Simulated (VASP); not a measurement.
A run of VASP 6.6.1 is set up as follows.

Contents of INCAR:

```
SYSTEM = SiGe
PREC = Accurate
ENCUT = 410
EDIFF = 1E-6
ISMEAR = 0
SIGMA = 0.1
LREAL = .FALSE.
LASPH = .TRUE.
NELM = 120
ALGO = Normal
ISIF = 2
LWAVE = .FALSE.
LCHARG = .TRUE.
LDIPOL = .TRUE.
IDIPOL = 3
DIPOL = 0.5 0.5 0.500
LELF = .TRUE.
LVHAR = .TRUE.
LVACPOTAV = .TRUE.
NBANDS = 16
GGA_COMPAT = .FALSE.
NELMDL = -8
```

KPOINTS

```
Automatic mesh
0
G
  12 12 1
  0 0 0
```

File POSCAR:

```
SiGe
1.0
    3.7310000000      0.0000000000      0.0000000000
   -1.8655000000      3.2311407815      0.0000000000
    0.0000000000      0.0000000000     28.0000000000
Si Ge
1 1
Direct
    0.3333333333      0.6666666667      0.5153035714
    0.6666666667      0.3333333333      0.4846964286
```

Potentials or basis: VASP PAW LDA potentials, release 64 (Si, Ge_d).

Command:

```console
$ cat potpaw_LDA.64/Si/POTCAR potpaw_LDA.64/Ge_d/POTCAR > POTCAR
$ mpirun -np 1 vasp_std > vasp.out
```

**Question.** What does it give for the work function of the lower face?

**Answer.** 4.40 eV.

**Question.** Estimate the largest force.

**Answer.** 0.904 eV/Å.

Forces on the atoms (eV/Å):
```
Si   0.000  0.000 -0.904
Ge   0.000  0.000  0.904
```

Run time: the LDA single point behind this (2 atoms in its input) took 2 min of wall time on one MPI rank of Intel Xeon 8481C. The host was shared, so the time is rough.
